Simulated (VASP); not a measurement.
Write the native input for VASP 6.6.1 that does the following.

- Task: single point
- Functional: LDA
- Potentials or basis: VASP PAW LDA potentials, release 64 (Ti_sv, N)
- Cutoff: 600 eV
- k mesh: 8 × 8 × 8
- Occupations: gaussian, width 0.1 eV
- Spin: no spin polarisation
- Dipole correction: no
- Further INCAR settings: ALGO = Normal; EDIFF = 1e-06; NBANDS = 16

The structure of TiN lies in POSCAR:

```
TiN
1.0
    0.0000000000      2.0863455166      2.0863455166
    2.0863455166      0.0000000000      2.0863455166
    2.0863455166      2.0863455166      0.0000000000
Ti N
1 1
Direct
    0.0000000000      0.0000000000      0.0000000000
    0.5000000000      0.5000000000      0.5000000000
```

These files were run (other wordings do the same):

INCAR

```
SYSTEM = TiN
PREC = Accurate
ENCUT = 600
EDIFF = 1E-6
ISMEAR = 0
SIGMA = 0.1
LREAL = .FALSE.
LASPH = .TRUE.
NELM = 120
ALGO = Normal
ISIF = 2
LWAVE = .FALSE.
LCHARG = .FALSE.
GGA = CA
NBANDS = 16
GGA_COMPAT = .FALSE.
```

KPOINTS

```
Automatic mesh
0
G
  8 8 8
  0 0 0
```

Potentials or basis: VASP PAW LDA potentials, release 64 (Ti_sv, N).

Launch:

```bash
$ cat potpaw_LDA.64/Ti_sv/POTCAR potpaw_LDA.64/N/POTCAR > POTCAR
$ mpirun -np 1 vasp_std > vasp.out
```

Results of the run:

- Pressure: 1.0 GPa
- Band gap on the k mesh: zero (an odd number of electrons rules out a gap without spin polarisation)

Caveat: an odd number of electrons without spin polarisation forces a metal; a magnetic or distorted state may lie lower.

Run time: 11 s on 1 thread of Intel Xeon 8481C, on a shared host, peak memory 0.13 GiB.
